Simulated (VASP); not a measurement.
# C (R-3m) in VASP: further runs

C is run at these levels: PBE; tasks: relaxation of the atoms, single point.

All numbers are computed with VASP 6.6.1; they aren't measurements. Logs are shortened: lines on timing, memory, paths and dates and some standing lists are left out, and cuts for length are marked.

**1. The cell of the first run**

It takes space group R-3m (No. 166, trigonal). The conventional cell has a = 2.551 Å, b = 2.551 Å, c = 6.180 Å, α = 90.00°, β = 90.00°, γ = 120.00°. C (site symmetry 3m) has 4 C at 1.55 to 1.56 Å within 2.1 Å.

**2. Relaxation of the atoms, PBE (strained cell)**

INCAR reads:

```
PREC = Accurate ; ENCUT = 520
EDIFF = 1E-7 ; ISMEAR = 0
SIGMA = 0.02 ; LREAL = F
LASPH = T ; NELM = 120
ALGO = Normal ; ISIF = 2
LWAVE = F ; LCHARG = F
GGA = PE ; IBRION = 2
NSW = 60 ; EDIFFG = -0.002
GGA_COMPAT = F ; NELMIN = 4
```

KPOINTS reads:

```
Automatic mesh
0
Gamma
  9 9 9
```

POSCAR reads:

```
C
1.0
   -0.0131066520      1.7905543748      1.7905543748
    1.7905543748     -0.0131066520      1.7905543748
    1.7905543748      1.7905543748     -0.0131066520
C
2
Direct
   -0.0000589625     -0.0000589625     -0.0000589625
    0.2500589625      0.2500589625      0.2500589625
```

Potentials or basis: VASP PAW PBE potentials, release 64 (C).

Command:

```bash
$ cat potpaw_PBE.64/C/POTCAR > POTCAR
$ mpirun -np 1 vasp_std > vasp.out
```

OUTCAR:

```text
PREC = Accurate
   ENCUT = 520
   EDIFF = 1E-7
   ISMEAR = 0
   LREAL = F
   LASPH = T
   NELM = 120
   ISIF = 2
   GGA = PE
   IBRION = 2
   NSW = 60
   EDIFFG = -0.002
   NELMIN = 4

 ion  position               nearest neighbor table
   1  1.000  1.000  1.000-   2 1.55   2 1.56   2 1.56   2 1.56
   2  0.250  0.250  0.250-   1 1.55   1 1.56   1 1.56   1 1.56

  LATTYP: Found a trigonal (rhomboedric) cell.
 ALAT       =     2.5322602004
 COS(alpha) =     0.4926669163

  Lattice vectors:

 A1 = (  -0.0131066520,   1.7905543748,   1.7905543748)
 A2 = (   1.7905543748,  -0.0131066520,   1.7905543748)
 A3 = (   1.7905543748,   1.7905543748,  -0.0131066520)

Analysis of symmetry for initial positions (statically):
=====================================================================
 Subroutine PRICEL returns:
 Original cell was already a primitive cell.

 Routine SETGRP: Setting up the symmetry group for a
 trigonal (rhombohedral) supercell.

 Subroutine GETGRP returns: Found 12 space group operations
 (whereof  6 operations were pure point group operations)
 out of a pool of 12 trial point group operations.

The static configuration has the point symmetry C_3v.
 The point group associated with its full space group is D_3d.

Analysis of symmetry for dynamics (positions and initial velocities):
=====================================================================
 Subroutine PRICEL returns:
 Original cell was already a primitive cell.

 Routine SETGRP: Setting up the symmetry group for a
 trigonal (rhombohedral) supercell.

 Subroutine GETGRP returns: Found 12 space group operations
 (whereof  6 operations were pure point group operations)
 out of a pool of 12 trial point group operations.

The dynamic configuration has the point symmetry C_3v.
 The point group associated with its full space group is D_3d.

 Subroutine INISYM returns: Found 12 space group operations
 (whereof  6 operations are pure point group operations),
 and found     1 'primitive' translations

----------------------------------------------------------------------------------------

                                     Primitive cell

  volume of cell :      11.6074

  direct lattice vectors                    reciprocal lattice vectors
    -0.013106652  1.790554375  1.790554375    -0.276195637  0.278232265  0.278232265
     1.790554375 -0.013106652  1.790554375     0.278232265 -0.276195637  0.278232265
     1.790554375  1.790554375 -0.013106652     0.278232265  0.278232265 -0.276195637

  length of vectors
     2.532260200  2.532260200  2.532260200     0.480739448  0.480739448  0.480739448

  position of ions in fractional coordinates (direct lattice)
     0.999941038  0.999941038  0.999941038
     0.250058962  0.250058962  0.250058962

  ion indices of the primitive-cell ions
   primitive index   ion index
                 1           1
                 2           2

----------------------------------------------------------------------------------------

 KPOINTS: Automatic mesh

Automatic generation of k-mesh.
 Grid dimensions read from file:
 generate k-points for:    9    9    9

 Generating k-lattice:

  Cartesian coordinates                     Fractional coordinates (reciprocal lattice)
    -0.030688404  0.030914696  0.030914696     0.111111111  0.000000000  0.000000000
     0.030914696 -0.030688404  0.030914696     0.000000000  0.111111111  0.000000000
     0.030914696  0.030914696 -0.030688404     0.000000000  0.000000000  0.111111111

  Length of vectors
     0.053415494  0.053415494  0.053415494

  Shift w.r.t. Gamma in fractional coordinates (k-lattice)
     0.000000000  0.000000000  0.000000000

 Subroutine IBZKPT returns following result:
 ===========================================

 Found     85 irreducible k-points:

 Following reciprocal coordinates:
            Coordinates               Weight
  0.000000  0.000000  0.000000      1.000000
  0.111111  0.000000  0.000000      6.000000
  0.222222 -0.000000 -0.000000      6.000000
  0.333333 -0.000000 -0.000000      6.000000
  0.444444 -0.000000 -0.000000      6.000000
  0.111111  0.111111 -0.000000      6.000000
[... 16 lines left out ...]
 -0.333333  0.333333  0.000000      6.000000
  0.444444  0.444444 -0.000000      6.000000
 [... further k-points ...]
   k-points           NKPTS =     85   k-points in BZ     NKDIM =     85   number of bands    NBANDS=      8
   number of dos      NEDOS =    301   number of ions     NIONS =      2
   total plane-waves  NPLWV =   8000
   dimension x,y,z NGX =    20 NGY =   20 NGZ =   20
   dimension x,y,z NGXF=    40 NGYF=   40 NGZF=   40
   ions per type =               2
   NGX,Y,Z   is equivalent  to a cutoff of  13.13, 13.13, 13.13 a.u.
   NGXF,Y,Z  is equivalent  to a cutoff of  26.26, 26.26, 26.26 a.u.
 SYSTEM =  unknown system
   PREC   = accura    normal or accurate (medium, high low for compatibility)
   ISTART =      0    job   : 0-new  1-cont  2-samecut
   ICHARG =      2    charge: 1-file 2-atom 10-const
   ISPIN  =      1    spin polarized calculation?
   LNONCOLLINEAR =      F non collinear calculations
   LSORBIT =      F    spin-orbit coupling
   LASPH  =      T    aspherical Exc in radial PAW
   ENCUT  =  520.0 eV  38.22 Ry    6.18 a.u.   4.71  4.71  4.71*2*pi/ulx,y,z
   NELM   =    120;   NELMIN=  4; NELMDL= -5     # of ELM steps
   EDIFF  = 0.1E-06   stopping-criterion for ELM
   LREAL  =      F    real-space projection
   EDIFFG = -.2E-02   stopping-criterion for IOM
   NSW    =     60    number of steps for IOM
   IBRION =      2    ionic relax: 0-MD 1-quasi-New 2-CG
   NFREE  =      1    steps in history (QN), initial steepest desc. (CG)
   ISIF   =      2    stress and relaxation
   ISYM   =      2    0-nonsym 1-usesym 2-fastsym
   POTIM  = 0.5000    time-step for ionic-motion
   TEBEG  =    0.0;   TEEND  =   0.0 temperature during run
   PSTRESS=    0.0 pullay stress
   NELECT =       8.0000    total number of electrons
   NUPDOWN=      -1.0000    fix difference up-down
   EMIN   =  10.00;   EMAX   =-10.00  energy-range for DOS
   EFERMI =   0.00;   METHOD = LEGACY
   ISMEAR =     0;   SIGMA  =   0.02  broadening in eV -4-tet -1-fermi 0-gaus
   EFERMI_NEDOS =   21; number of points for ismear=-14 and -15
   IALGO  =     38    algorithm
   IMIX   =      4    mixing-type and parameters
     AMIX     =   0.40;   BMIX     =  1.00
     AMIX_MAG =   1.60;   BMIX_MAG =  1.00
  volume/ion in A,a.u.               =       5.80        39.17
  Fermi-wavevector in a.u.,A,eV,Ry     =   1.446083  2.732700 28.451900  2.091156
  Thomas-Fermi vector in A             =   2.564192
   LORBIT       =      0    0 simple, 1 ext, 2 COOP (PROOUT), +10 PAW based schemes
   GGA     = PE    functional components
   LHFCALC =     F    Hartree Fock is set to
   AEXX    =    0.0000 exact exchange contribution
   IVDW    =     0    specifies the selected vdW correction
   LEPSILON=     F    determine dielectric tensor
   LRPA    =     F    only Hartree local field effects (RPA)
 conjugate gradient relaxation of ions
 non-spin polarized calculation
 Gauss-broadening in eV      SIGMA  =   0.02
  energy-cutoff  :      520.00
  volume of cell :       11.61
 maximum number of plane-waves:       331
   NGX =  9   NGY =  9   NGZ =  9

--------------------------------------- Ionic step        1  -------------------------------------------

 number of electron       8.0000000 magnetization

 Free energy of the ion-electron system (eV)
  ---------------------------------------------------
  ext. energy  EPLUGINS =         0.00000000
  ---------------------------------------------------
  free energy    TOTEN  =       -18.17812186 eV

  energy without entropy =      -18.17812186  energy(sigma->0) =      -18.17812186

------------------------ aborting loop because EDIFF is reached ----------------------------------------

  FORCE on cell =-STRESS in cart. coord.  units (eV):
  Direction    XX          YY          ZZ          XY          YZ          ZX
  --------------------------------------------------------------------------------------
  -------------------------------------------------------------------------------------
  Total       -0.5253104     -0.5253104     -0.5253104      0.2854249      0.2854249      0.2854249
  in kB      -72.5089566    -72.5089566    -72.5089566     39.3973999     39.3973999     39.3973999
  external PRESSURE =     -72.5089566 kB  Pullay stress =       0.0000000 kB
[... 57 lines left out ...]
  energy  without entropy=      -18.1781198683  energy(sigma->0) =      -18.17811987

--------------------------------------- Ionic step        3  -------------------------------------------

 number of electron       8.0000000 magnetization

 Free energy of the ion-electron system (eV)
  ---------------------------------------------------
  ext. energy  EPLUGINS =         0.00000000
  ---------------------------------------------------
  free energy    TOTEN  =       -18.17812221 eV

  energy without entropy =      -18.17812221  energy(sigma->0) =      -18.17812221

 E-fermi :   9.5388     XC(G=0): -13.1357

 val. band max:        9.4126297161   @ k =   0.0000   0.0000   0.0000
 cond. band min:      13.4980666346   @ k =   0.3333   0.3333  -0.0000
 fundamental gap:      4.0854369184
 Fermi energy:         9.5387548918

 k-point     1 :       0.0000    0.0000    0.0000
  band No.  band energies     occupation
      1     -11.7709      2.00000
      2       9.3936      2.00000
      3       9.3936      2.00000
      4       9.4126      2.00000
      5      14.8254      0.00000
      6      14.8254      0.00000
      7      15.1228      0.00000
      8      22.2213      0.00000
[... 243 lines left out ...]
 k-point    24 :       0.4444    0.4444   -0.0000
  band No.  band energies     occupation
      1      -4.8913      2.00000
      2      -1.4094      2.00000
      3       3.2758      2.00000
      4       3.4248      2.00000
      5      13.6739      0.00000
      6      14.8121      0.00000
      7      25.4858      0.00000
      8      25.5100      0.00000

 [... further k-points ...]

------------------------ aborting loop because EDIFF is reached ----------------------------------------

  FORCE on cell =-STRESS in cart. coord.  units (eV):
  Direction    XX          YY          ZZ          XY          YZ          ZX
  --------------------------------------------------------------------------------------
  -------------------------------------------------------------------------------------
  Total       -0.5254112     -0.5254112     -0.5254112      0.2851841      0.2851841      0.2851841
  in kB      -72.5228725    -72.5228725    -72.5228725     39.3641510     39.3641510     39.3641510
  external PRESSURE =     -72.5228725 kB  Pullay stress =       0.0000000 kB
[... 17 lines left out ...]
  FREE ENERGIE OF THE ION-ELECTRON SYSTEM (eV)
  ---------------------------------------------------
  free  energy   TOTEN  =       -18.1781222135 eV

  energy  without entropy=      -18.1781222135  energy(sigma->0) =      -18.17812221

 reached required accuracy - stopping structural energy minimisation
```

Wall time 17 s (1 thread of Intel Xeon 8481C, shared host); peak memory 0.12 GiB.

Results:

```
Free energy               : -18.1781 eV
Energy gained by relaxing : 0.0 meV/atom
Ionic steps               : 3
Pressure after relaxing   : -7.3 GPa
Band gap on the k mesh    : 4.09 eV (least direct gap 5.41 eV)
```

Final structure:
```
CELL_PARAMETERS angstrom
-0.01311 1.79055 1.79055
1.79055 -0.01311 1.79055
1.79055 1.79055 -0.01311
ATOMIC_POSITIONS crystal
C 0.99993 0.99993 0.99993
C 0.25007 0.25007 0.25007
```

Caveat: the cell differs from its parent crystal (strained cell). A k mesh can miss the band edges.

**3. Single point, PBE (strained cell)**

INCAR reads:

```
ALGO = Normal
EDIFF = 1E-6
ENCUT = 600
GGA = PE
GGA_COMPAT = F
ISIF = 2
ISMEAR = 0
LASPH = T
LCHARG = F
LREAL = F
LWAVE = F
NBANDS = 11
NELM = 120
PREC = Accurate
SIGMA = 0.02
```

KPOINTS reads:

```
k-points
0
Gamma
  9 9 9
```

POSCAR reads:

```
C
1.0
   -0.0125883773      1.7910726495      1.7910726495
    1.7910726495     -0.0125883773      1.7910726495
    1.7910726495      1.7910726495     -0.0125883773
C
2
Direct
   -0.0000589625     -0.0000589625     -0.0000589625
    0.2500589625      0.2500589625      0.2500589625
```

Potentials or basis: VASP PAW PBE potentials, release 64 (C).

Command:

```bash
$ cat potpaw_PBE.64/C/POTCAR > POTCAR
$ mpirun -np 1 vasp_std > vasp.out
```

OUTCAR:

```text
EDIFF = 1E-6
   ENCUT = 600
   GGA = PE
   ISIF = 2
   ISMEAR = 0
   LASPH = T
   LREAL = F
   NELM = 120
   PREC = Accurate

 ion  position               nearest neighbor table
   1  1.000  1.000  1.000-   2 1.55   2 1.56   2 1.56   2 1.56
   2  0.250  0.250  0.250-   1 1.55   1 1.56   1 1.56   1 1.56

  LATTYP: Found a trigonal (rhomboedric) cell.
 ALAT       =     2.5329905130
 COS(alpha) =     0.4929594230

  Lattice vectors:

 A1 = (  -0.0125883773,   1.7910726495,   1.7910726495)
[... 523 lines left out ...]

------------------------ aborting loop because EDIFF is reached ----------------------------------------

  FORCE on cell =-STRESS in cart. coord.  units (eV):
  Direction    XX          YY          ZZ          XY          YZ          ZX
  --------------------------------------------------------------------------------------
  -------------------------------------------------------------------------------------
  Total       -0.5851856     -0.5851856     -0.5851856      0.2735732      0.2735732      0.2735732
  in kB      -80.7383848    -80.7383848    -80.7383848     37.7450530     37.7450530     37.7450530
  external PRESSURE =     -80.7383848 kB  Pullay stress =       0.0000000 kB

 VOLUME and BASIS-vectors are now :
 -----------------------------------------------------------------------------
  energy-cutoff  :      600.00
  volume of cell :       11.61
      direct lattice vectors                 reciprocal lattice vectors
    -0.012588377  1.791072650  1.791072650    -0.276236330  0.278191572  0.278191572
     1.791072650 -0.012588377  1.791072650     0.278191572 -0.276236330  0.278191572
     1.791072650  1.791072650 -0.012588377     0.278191572  0.278191572 -0.276236330

 POSITION                                       TOTAL-FORCE (eV/Angst)
 -----------------------------------------------------------------------------------
      3.56935      3.56935      3.56935        -0.001912     -0.001912     -0.001912
      0.89260      0.89260      0.89260         0.001912      0.001912      0.001912
 -----------------------------------------------------------------------------------
    total drift:                               -0.000000     -0.000000     -0.000000

  FREE ENERGIE OF THE ION-ELECTRON SYSTEM (eV)
  ---------------------------------------------------
  free  energy   TOTEN  =       -18.1825697755 eV

  energy  without entropy=      -18.1825697755  energy(sigma->0) =      -18.18256978
```

Wall time 8.1 s (1 thread of Intel Xeon (Emerald Rapids), shared host); peak memory 0.12 GiB.

What came out:

```
Free energy            : -18.1826 eV
Pressure               : -8.1 GPa
Largest force          : 0.003 eV/Å
Band gap on the k mesh : 4.09 eV (least direct gap 5.42 eV)
```

Forces on the atoms (eV/Å):
```
C   -0.002 -0.002 -0.002
C    0.002  0.002  0.002
```

Stress tensor (GPa, compression positive):
```
-8.07  3.77  3.77
 3.77 -8.07  3.77
 3.77  3.77 -8.07
```

Levels at points of the mesh, in eV from the valence-band top:
```csv
k point,band 1,band 2,band 3,band 4,band 5,band 6,band 7,band 8
"(0.00, 0.00, 0.00)",-21.17,-0.02,-0.02,0.00,5.42,5.42,5.71,12.80
```

Caveat: the cell differs from its parent crystal (strained cell); the cell stands under tension.
